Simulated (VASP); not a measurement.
Set up this calculation in VASP 6.6.1, as the native input.

* Task: single point
* Functional: PBE
* Potentials or basis: VASP PAW PBE potentials, release 64 (Ba_sv, Ti_sv, O)
* Cutoff: 600 eV
* k mesh: 8 × 8 × 6
* Occupations: gaussian, width 0.02 eV
* Spin: no spin polarisation
* Dipole correction: no
* Further INCAR settings: ALGO = Normal; EDIFF = 1e-06; NBANDS = 28

The structure of BaTiO3 lies in POSCAR:

```
BaTiO3
1.0
    3.9852403883      0.0000000000      0.0000000000
    0.0000000000      3.9852403883      0.0000000000
    0.0000000000      0.0000000000      4.2022426406
Ba Ti O
1 1 3
Direct
    0.5000000000      0.5000000000      0.5913168070
    0.0000000000      0.0000000000      0.1085504069
    0.0000000000      0.5000000000      0.0602096521
    0.5000000000      0.0000000000      0.0602096521
    0.0000000000      0.0000000000      0.5397104720
```

These files were run (other wordings do the same):

INCAR

```
ALGO = Normal
EDIFF = 1E-6
ENCUT = 600
GGA = PE
GGA_COMPAT = F
ISIF = 2
ISMEAR = 0
LASPH = T
LCHARG = F
LREAL = F
LWAVE = F
NBANDS = 28
NELM = 120
PREC = Accurate
SIGMA = 0.02
```

KPOINTS

```
k-points
0
Gamma
  8 8 6
```

Potentials or basis: VASP PAW PBE potentials, release 64 (Ba_sv, Ti_sv, O).

The run is started by

```sh
$ cat potpaw_PBE.64/Ba_sv/POTCAR potpaw_PBE.64/Ti_sv/POTCAR potpaw_PBE.64/O/POTCAR > POTCAR
$ mpirun -np 1 vasp_std > vasp.out
```

It gave:

| Quantity | Value |
| --- | --- |
| Pressure | 1.4 GPa |
| Largest force | 0.081 eV/Å |
| Band gap on the k mesh | 1.79 eV (least direct gap 2.36 eV) |

Caveat: spin-orbit coupling is left out, which moves the levels of the heavy elements.

It took 78 s on 1 thread of Intel(R) Xeon(R) Processor (Emerald Rapids), on a shared host, peak memory 0.28 GiB.
